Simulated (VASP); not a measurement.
# Ta4N in VASP: a series of runs

Runs on Ta4N. Level: PBE. Tasks: relaxation of the atoms.

Everything below comes from runs of VASP 6.6.1. Logs are shortened: lines on timing, memory, paths and dates and some standing lists are left out, and cuts for length are marked.

## (1) The cell of the first run

The cell holds a slab with vacuum, 5 atoms: a = 3.319 Å, b = 3.319 Å, c = 20.300 Å, α = 90.00°, β = 90.00°, γ = 90.00°.

## (2) Relaxation of the atoms, PBE

File INCAR:

```
PREC     = Accurate       # precision mode
ENCUT    = 520            # plane-wave cutoff, eV
EDIFF    = 1E-6           # SCF threshold, eV
ISMEAR   = 0              # smearing method
SIGMA    = 0.1            # smearing width, eV
LREAL    = False          # projectors in reciprocal space
LASPH    = True           # aspherical terms in the spheres
NELM     = 60             # most SCF steps
ALGO     = Normal         # electronic algorithm
ISIF     = 2              # what is computed and relaxed
LWAVE    = False          # write WAVECAR
LCHARG   = False          # write CHGCAR
LDIPOL   = True         
IDIPOL   = 3            
DIPOL    = 0.5 0.5 0.356
GGA      = PE             # functional
IBRION   = 2              # ionic algorithm
NSW      = 36             # ionic steps
EDIFFG   = -0.025         # ionic threshold
KPAR     = 4
```

File KPOINTS:

```
regular mesh
0
Gamma
  8 8 1
```

File POSCAR:

```
Ta4N
1.0
    3.3189671338      0.0000000000      0.0000000000
    0.0000000000      3.3189671338      0.0000000000
    0.0000000000      0.0000000000     20.2996559829
Ta N
4 1
Selective dynamics
Direct
    0.5000000000      0.5000000000      0.1970476743  F F F
    0.0000000000      0.0000000000      0.2787970186  F F F
    0.5000000000      0.5000000000      0.3599139064  F F F
    0.0000000000      0.0000000000      0.4334879365  F F F
    0.1250000000      0.3750000000      0.5093512911  F F T
```

Potentials or basis: VASP PAW PBE potentials, release 64 (Ta_pv, N).

Command:

```sh
cat potpaw_PBE.64/Ta_pv/POTCAR potpaw_PBE.64/N/POTCAR > POTCAR
mpirun -np 4 vasp_std > vasp.out
```

OUTCAR:

```text
PREC = Accurate
   ENCUT = 520
   EDIFF = 1E-6
   ISMEAR = 0
   LREAL = False
   LASPH = True
   NELM = 60
   ISIF = 2
   GGA = PE
   IBRION = 2
   NSW = 36
   EDIFFG = -0.025

 ion  position               nearest neighbor table
   1  0.500  0.500  0.197-   2 2.87   2 2.87   2 2.87   2 2.87   3 3.31
   2  0.000  0.000  0.279-   3 2.87   3 2.87   3 2.87   3 2.87   1 2.87   1 2.87   1 2.87   1 2.87
                             4 3.14
   3  0.500  0.500  0.360-   4 2.78   4 2.78   4 2.78   4 2.78   2 2.87   2 2.87   2 2.87   2 2.87
                             1 3.31
   4  0.000  0.000  0.433-   5 2.02   5 2.62   3 2.78   3 2.78   3 2.78   3 2.78   2 3.14
   5  0.125  0.375  0.509-   4 2.02   4 2.62

  LATTYP: Found a simple tetragonal cell.
 ALAT       =     3.3189671338
 C/A-ratio  =     6.1162570054

  Lattice vectors:

 A1 = (   3.3189671338,   0.0000000000,   0.0000000000)
 A2 = (   0.0000000000,   3.3189671338,   0.0000000000)
 A3 = (   0.0000000000,   0.0000000000,  20.2996559829)

Analysis of symmetry for initial positions (statically):
=====================================================================
 Subroutine PRICEL returns:
 Original cell was already a primitive cell.

 Routine SETGRP: Setting up the symmetry group for a
 simple tetragonal supercell.

 Subroutine GETGRP returns: Found  1 space group operations
 (whereof  1 operations were pure point group operations)
 out of a pool of 16 trial point group operations.

The static configuration has the point symmetry C_1 .

Analysis of symmetry for dynamics (positions and initial velocities):
=====================================================================
 Subroutine PRICEL returns:
 Original cell was already a primitive cell.

 Routine SETGRP: Setting up the symmetry group for a
 simple tetragonal supercell.

 Subroutine GETGRP returns: Found  1 space group operations
 (whereof  1 operations were pure point group operations)
 out of a pool of 16 trial point group operations.

The dynamic configuration has the point symmetry C_1 .

Analysis of constrained symmetry for selective dynamics:
=====================================================================
 Subroutine PRICEL returns:
 Original cell was already a primitive cell.

 Routine SETGRP: Setting up the symmetry group for a
 simple tetragonal supercell.

 Subroutine GETGRP returns: Found  1 space group operations
 (whereof  1 operations were pure point group operations)
 out of a pool of 16 trial point group operations.

The constrained configuration has the point symmetry C_1 .

 Subroutine INISYM returns: Found  1 space group operations
 (whereof  1 operations are pure point group operations),
 and found     1 'primitive' translations

----------------------------------------------------------------------------------------

                                     Primitive cell

  volume of cell :     223.6117

  direct lattice vectors                    reciprocal lattice vectors
     3.318967134  0.000000000  0.000000000     0.301298555  0.000000000  0.000000000
     0.000000000  3.318967134  0.000000000     0.000000000  0.301298555  0.000000000
     0.000000000  0.000000000 20.299655983     0.000000000  0.000000000  0.049261919

  length of vectors
     3.318967134  3.318967134 20.299655983     0.301298555  0.301298555  0.049261919

  position of ions in fractional coordinates (direct lattice)
     0.500000000  0.500000000  0.197047674
     0.000000000  0.000000000  0.278797019
     0.500000000  0.500000000  0.359913906
     0.000000000  0.000000000  0.433487937
     0.125000000  0.375000000  0.509351291

  ion indices of the primitive-cell ions
   primitive index   ion index
                 1           1
                 2           2
                 3           3
                 4           4
                 5           5

----------------------------------------------------------------------------------------

 KPOINTS: regular mesh

Automatic generation of k-mesh.
 Grid dimensions read from file:
 generate k-points for:    8    8    1

 Generating k-lattice:

  Cartesian coordinates                     Fractional coordinates (reciprocal lattice)
     0.037662319  0.000000000  0.000000000     0.125000000  0.000000000  0.000000000
     0.000000000  0.037662319  0.000000000     0.000000000  0.125000000  0.000000000
     0.000000000  0.000000000  0.049261919     0.000000000  0.000000000  1.000000000

  Length of vectors
     0.037662319  0.037662319  0.049261919

  Shift w.r.t. Gamma in fractional coordinates (k-lattice)
     0.000000000  0.000000000  0.000000000

 Subroutine IBZKPT returns following result:
 ===========================================

 Found     34 irreducible k-points:

 Following reciprocal coordinates:
            Coordinates               Weight
  0.000000  0.000000  0.000000      1.000000
  0.125000  0.000000  0.000000      2.000000
  0.000000  0.125000  0.000000      2.000000
  0.250000  0.000000  0.000000      2.000000
  0.000000  0.250000  0.000000      2.000000
  0.375000  0.000000  0.000000      2.000000
[... 16 lines left out ...]
 -0.250000  0.250000  0.000000      2.000000
  0.375000  0.250000  0.000000      2.000000
 [... further k-points ...]
   k-points           NKPTS =     34   k-points in BZ     NKDIM =     34   number of bands    NBANDS=     29
   number of dos      NEDOS =    301   number of ions     NIONS =      5
   total plane-waves  NPLWV = 125440
   dimension x,y,z NGX =    28 NGY =   28 NGZ =  160
   dimension x,y,z NGXF=    56 NGYF=   56 NGZF=  320
   ions per type =               4   1
   NGX,Y,Z   is equivalent  to a cutoff of  14.03, 14.03, 13.10 a.u.
   NGXF,Y,Z  is equivalent  to a cutoff of  28.05, 28.05, 26.21 a.u.
 SYSTEM =  unknown system
   PREC   = accura    normal or accurate (medium, high low for compatibility)
   ISTART =      0    job   : 0-new  1-cont  2-samecut
   ICHARG =      2    charge: 1-file 2-atom 10-const
   ISPIN  =      1    spin polarized calculation?
   LNONCOLLINEAR =      F non collinear calculations
   LSORBIT =      F    spin-orbit coupling
   LASPH  =      T    aspherical Exc in radial PAW
   ENCUT  =  520.0 eV  38.22 Ry    6.18 a.u.   6.17  6.17 37.74*2*pi/ulx,y,z
   NELM   =     60;   NELMIN=  2; NELMDL= -5     # of ELM steps
   EDIFF  = 0.1E-05   stopping-criterion for ELM
   LREAL  =      F    real-space projection
   EDIFFG = -.3E-01   stopping-criterion for IOM
   NSW    =     36    number of steps for IOM
   IBRION =      2    ionic relax: 0-MD 1-quasi-New 2-CG
   NFREE  =      1    steps in history (QN), initial steepest desc. (CG)
   ISIF   =      2    stress and relaxation
   ISYM   =      2    0-nonsym 1-usesym 2-fastsym
   POTIM  = 0.5000    time-step for ionic-motion
   TEBEG  =    0.0;   TEEND  =   0.0 temperature during run
   PSTRESS=    0.0 pullay stress
   NELECT =      49.0000    total number of electrons
   NUPDOWN=      -1.0000    fix difference up-down
   EMIN   =  10.00;   EMAX   =-10.00  energy-range for DOS
   EFERMI =   0.00;   METHOD = LEGACY
   ISMEAR =     0;   SIGMA  =   0.10  broadening in eV -4-tet -1-fermi 0-gaus
   EFERMI_NEDOS =   21; number of points for ismear=-14 and -15
   IALGO  =     38    algorithm
   IMIX   =      4    mixing-type and parameters
     AMIX     =   0.40;   BMIX     =  1.00
     AMIX_MAG =   1.60;   BMIX_MAG =  1.00
  volume/ion in A,a.u.               =      44.72       301.80
  Fermi-wavevector in a.u.,A,eV,Ry     =   0.986981  1.865123 13.253856  0.974131
  Thomas-Fermi vector in A             =   2.118401
   LORBIT       =      0    0 simple, 1 ext, 2 COOP (PROOUT), +10 PAW based schemes
   GGA     = PE    functional components
   LHFCALC =     F    Hartree Fock is set to
   AEXX    =    0.0000 exact exchange contribution
   IVDW    =     0    specifies the selected vdW correction
   LEPSILON=     F    determine dielectric tensor
   LRPA    =     F    only Hartree local field effects (RPA)
 conjugate gradient relaxation of ions
 non-spin polarized calculation
 Gauss-broadening in eV      SIGMA  =   0.10
  energy-cutoff  :      520.00
  volume of cell :      223.61
 maximum number of plane-waves:      6059
 NGX is ok and might be reduce to    28

 dipolmoment           0.000000      0.000000     -0.274210 electrons x Angstroem

--------------------------------------- Ionic step        1  -------------------------------------------

 number of electron      48.9999996 magnetization

 Free energy of the ion-electron system (eV)
  ---------------------------------------------------
  ext. energy  EPLUGINS =         0.00000000
  ---------------------------------------------------
  free energy    TOTEN  =       -50.86991166 eV

  energy without entropy =      -50.84543800  energy(sigma->0) =      -50.85767483

------------------------ aborting loop because EDIFF is reached ----------------------------------------

  FORCE on cell =-STRESS in cart. coord.  units (eV):
  Direction    XX          YY          ZZ          XY          YZ          ZX
  --------------------------------------------------------------------------------------
  -------------------------------------------------------------------------------------
  Total       -1.5896652     -6.0062966     -6.1415626      0.0361243      0.0112902     -0.4645162
  in kB      -11.3899458    -43.0350960    -44.0042762      0.2588307      0.0808945     -3.3282572
  external PRESSURE =     -32.8097727 kB  Pullay stress =       0.0000000 kB
[... 98 lines left out ...]
  FREE ENERGIE OF THE ION-ELECTRON SYSTEM (eV)
  ---------------------------------------------------
  free  energy   TOTEN  =       -51.7745873438 eV

  energy  without entropy=      -51.7536138455  energy(sigma->0) =      -51.76410059

[... ionic steps 4 to 13 ...]

--------------------------------------- Ionic step       14  -------------------------------------------

 number of electron      48.9999994 magnetization

------------------------ aborting loop because EDIFF is reached ----------------------------------------

  FORCE on cell =-STRESS in cart. coord.  units (eV):
  Direction    XX          YY          ZZ          XY          YZ          ZX
  --------------------------------------------------------------------------------------
  -------------------------------------------------------------------------------------
  Total       -0.0620349     -0.2924760      0.5115020      1.5799795      4.7220984      1.2411976
  in kB       -0.4444796     -2.0955895      3.6649099     11.3205482     33.8338200      8.8931767
  external PRESSURE =       0.3749469 kB  Pullay stress =       0.0000000 kB
[... 63 lines left out ...]
  energy  without entropy=      -51.7536557665  energy(sigma->0) =      -51.76413974

--------------------------------------- Ionic step       16  -------------------------------------------

 number of electron      48.9999994 magnetization

 dipolmoment           0.000000      0.000000      0.154461 electrons x Angstroem

 Free energy of the ion-electron system (eV)
  ---------------------------------------------------
  ext. energy  EPLUGINS =         0.00000000
  ---------------------------------------------------
  free energy    TOTEN  =       -51.77465081 eV

  energy without entropy =      -51.75368190  energy(sigma->0) =      -51.76416635

 E-fermi :  -1.2381     XC(G=0):  -5.4727

 val. band max:       -1.2409650529   @ k =   0.3750   0.1250   0.0000
 cond. band min:      -1.2224931318   @ k =   0.2500   0.0000   0.0000
 fundamental gap:      0.0184719211
 Fermi energy:        -1.2380883744

 k-point     1 :       0.0000    0.0000    0.0000
  band No.  band energies     occupation
      1     -36.2116      2.00000
      2     -36.0254      2.00000
      3     -36.0228      2.00000
      4     -35.7103      2.00000
      5     -35.5795      2.00000
      6     -35.5326      2.00000
[... 757 lines left out ...]
     28      -0.5833      0.00000
     29       0.5973      0.00000

 [... further k-points ...]

------------------------ aborting loop because EDIFF is reached ----------------------------------------

 vacuum level on the upper side and lower side of the slab       (xc-potential included)         1.223        -1.364

  FORCE on cell =-STRESS in cart. coord.  units (eV):
  Direction    XX          YY          ZZ          XY          YZ          ZX
  --------------------------------------------------------------------------------------
  -------------------------------------------------------------------------------------
  Total       -0.0446082     -0.1876312      0.5859461      1.6056836      4.7884162      1.2682102
  in kB       -0.3196179     -1.3443770      4.1983017     11.5047177     34.3089866      9.0867217
  external PRESSURE =       0.8447690 kB  Pullay stress =       0.0000000 kB

 VOLUME and BASIS-vectors are now :
 -----------------------------------------------------------------------------
  energy-cutoff  :      520.00
  volume of cell :      223.61
      direct lattice vectors                 reciprocal lattice vectors
     3.318967134  0.000000000  0.000000000     0.301298555  0.000000000  0.000000000
     0.000000000  3.318967134  0.000000000     0.000000000  0.301298555  0.000000000
     0.000000000  0.000000000 20.299655983     0.000000000  0.000000000  0.049261919
[... 11 lines left out ...]
  FREE ENERGIE OF THE ION-ELECTRON SYSTEM (eV)
  ---------------------------------------------------
  free  energy   TOTEN  =       -51.7746508120 eV

  energy  without entropy=      -51.7536818953  energy(sigma->0) =      -51.76416635

 reached required accuracy - stopping structural energy minimisation

 vacuum level on the upper side and lower side of the slab         5.286         2.616
```

Wall time 18 min (4 MPI ranks of Intel Xeon Platinum 8375C at 2.90GHz (Ice Lake), shared host); peak memory 0.47 GiB.

What came out:

- Free energy: -51.7747 eV
- Energy gained by relaxing: 180.9 meV/atom
- Ionic steps: 16
- Band gap on the k mesh: zero (an odd number of electrons rules out a gap without spin polarisation)

Step by step:
| step | energy change (eV) | largest force on free atoms (eV/Å) | pressure (GPa) |
| --- | --- | --- | --- |
| 1 | 0.0000 | 4.3469 | -3.28 |
| 2 | -0.7285 | 2.3341 | -1.63 |
| 3 | -0.9047 | 0.0510 | 0.11 |
| 4 | -0.9045 | 0.0848 | 0.02 |
| 5 | -0.9046 | 0.0829 | 0.02 |
| 6 | -0.9046 | 0.0788 | 0.02 |
| 7 | -0.9046 | 0.0779 | 0.02 |
| 8 | -0.9046 | 0.0774 | 0.02 |
| 9 | -0.9046 | 0.0773 | 0.02 |
| 10 | -0.9046 | 0.0767 | 0.03 |
| 11 | -0.9046 | 0.0751 | 0.02 |
| 12 | -0.9046 | 0.0732 | 0.03 |
| 13 | -0.9046 | 0.0676 | 0.03 |
| 14 | -0.9047 | 0.0551 | 0.04 |
| 15 | -0.9047 | 0.0331 | 0.05 |
| 16 | -0.9047 | 0.0111 | 0.08 |

Final structure:
```
Ta N
1.0
     3.31897    0.00000    0.00000
     0.00000    3.31897    0.00000
     0.00000    0.00000   20.29966
Ta N
4 1
Direct
  0.50000 0.50000 0.19705
  0.00000 0.00000 0.27880
  0.50000 0.50000 0.35991
  0.00000 0.00000 0.43349
  0.12500 0.37500 0.49197
```

Caveat: spin-orbit coupling is left out, which moves the levels of the heavy elements.

## (3) Relaxation of the atoms, PBE

File INCAR:

```
PREC = Accurate ; ENCUT = 520
EDIFF = 1E-7 ; ISMEAR = 0
SIGMA = 0.1 ; LREAL = False
LASPH = True ; NELM = 100
ALGO = Fast ; ISIF = 2
LWAVE = False ; LCHARG = False
LDIPOL = True ; IDIPOL = 3
DIPOL = 0.5 0.5 0.354 ; GGA = PE
IBRION = 2 ; NSW = 36
EDIFFG = -0.025 ; KPAR = 4
```

KPOINTS is that of step 2.

POSCAR, as its differences from that of step 2:

```diff
@@ -13,2 +13,2 @@
     0.0000000000      0.0000000000      0.4334879365  F F F
-    0.1250000000      0.3750000000      0.5093512911  F F T
+    0.2500000000      0.3750000000      0.5024546225  F F T
```

Potentials or basis: VASP PAW PBE potentials, release 64 (Ta_pv, N).

Command:

```sh
cat potpaw_PBE.64/Ta_pv/POTCAR potpaw_PBE.64/N/POTCAR > POTCAR
mpirun -np 4 vasp_std > vasp.out
```

Wall time 19 min (4 MPI ranks of Oxide Virtual Turin-like, shared host); peak memory 0.47 GiB.

It converged, with:

```yaml
Free_energy: -52.4405 eV
Energy_gained_by_relaxing: 232.4 meV/atom
Ionic_steps: 5
Band_gap_on_the_k_mesh: zero (an odd number of electrons rules out a gap without spin polarisation)
```

Step by step:
| step | energy change (eV) | largest force on free atoms (eV/Å) | pressure (GPa) |
| --- | --- | --- | --- |
| 1 | 0.0000 | 4.3468 | -3.64 |
| 2 | -0.7778 | 2.9037 | -2.34 |
| 3 | -1.1615 | 0.0955 | 0.01 |
| 4 | -1.1618 | 0.0289 | 0.12 |
| 5 | -1.1618 | 0.0050 | 0.10 |

Final structure:
```
Ta N
1.0
     3.31897    0.00000    0.00000
     0.00000    3.31897    0.00000
     0.00000    0.00000   20.29966
Ta N
4 1
Direct
  0.50000 0.50000 0.19705
  0.00000 0.00000 0.27880
  0.50000 0.50000 0.35991
  0.00000 0.00000 0.43349
  0.25000 0.37500 0.47989
```

Levels at points of the mesh, in eV from the Fermi level:
| k point | band 22 | band 23 | band 24 | band 25 | band 26 | band 27 | band 28 | band 29 |
| --- | --- | --- | --- | --- | --- | --- | --- | --- |
| (0.00, 0.00, 0.00) | -0.18 | 0.11 | 0.35 | 0.41 | 0.58 | 0.83 | 1.25 | 1.50 |
| (0.50, 0.00, 0.00) | -0.98 | -0.89 | -0.26 | 0.18 | 0.56 | 1.02 | 1.42 | 1.95 |
| (0.00, 0.50, 0.00) | -1.15 | -0.96 | -0.71 | 0.06 | 0.25 | 0.67 | 1.02 | 2.01 |
| (0.50, 0.50, 0.00) | -1.60 | -1.36 | -0.39 | -0.07 | 1.42 | 2.04 | 2.07 | 2.40 |

Caveat: spin-orbit coupling is left out, which moves the levels of the heavy elements.

The gap in the log of VASP goes by the Fermi energy; the results here count the filled bands.